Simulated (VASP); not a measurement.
MgZr2N4: single point with PBE

The system is MgZr2N4.

```
Mg Zr N
1.0
    -2.74239    2.74239    2.91758
     2.74239   -2.74239    2.91758
     2.74239    2.74239   -2.91758
Mg Zr N
1 2 4
Direct
  0.50000 0.50000 0.00000
  0.00000 0.50000 0.50000
  0.50000 0.00000 0.50000
  0.54676 0.04676 0.09353
  0.45324 0.54676 0.50000
  0.04676 0.95324 0.50000
  0.95324 0.45324 0.90647
```

The cell was generated, and may not be a known phase.

```
Program                : VASP 6.6.1
Task                   : single point
Functional             : PBE
Potentials or basis    : VASP PAW PBE potentials, release 64 (Mg, Zr_sv, N)
Cutoff                 : 600 eV
k mesh                 : 4 × 4 × 4
Occupations            : gaussian, width 0.2 eV
Spin                   : no spin polarisation
Dipole correction      : no
Further INCAR settings : ALGO = Normal; EDIFF = 1e-06; NBANDS = 32
```

```yaml
Pressure: -0.2 GPa
Largest_force: 0.023 eV/Å
Band_gap_on_the_k_mesh: zero (bands 23 and 24 overlap by 1.11 eV)
```

Forces in eV/Å, atoms in the order of the input:
```
Mg   0.000  0.000  0.000
Zr   0.000  0.000  0.000
Zr   0.000  0.000  0.000
N   -0.017 -0.017  0.000
N   -0.017  0.017  0.000
N    0.017 -0.017  0.000
N    0.017  0.017  0.000
```

Stress tensor (GPa, compression positive):
```
-0.38  0.00  0.00
 0.00 -0.38  0.00
 0.00  0.00  0.30
```

Levels at points of the mesh, in eV from the Fermi level:
```tsv
k point	band 19	band 20	band 21	band 22	band 23	band 24	band 25	band 26	band 27	band 28
(0.00, 0.00, 0.00)	-2.18	-0.95	-0.72	-0.21	-0.21	0.10	0.26	3.05	3.92	3.93
(0.50, 0.00, 0.00)	-2.32	-2.04	-1.28	-0.99	0.10	0.23	2.73	2.78	3.54	3.66
(0.50, 0.50, 0.00)	-1.51	-1.28	-1.19	-1.19	-0.66	-0.46	1.50	2.55	3.78	4.48
(0.50, 0.50, 0.50)	-1.64	-1.64	-0.91	0.37	0.37	0.81	1.85	3.31	4.71	5.40
```

Run time: 88 s on 1 thread of Intel Xeon 8481C, on a shared host, peak memory 0.26 GiB.

Caveat: the k points lie up to 0.39 Å⁻¹ apart, too coarse for converged energies and pressures of a metal.
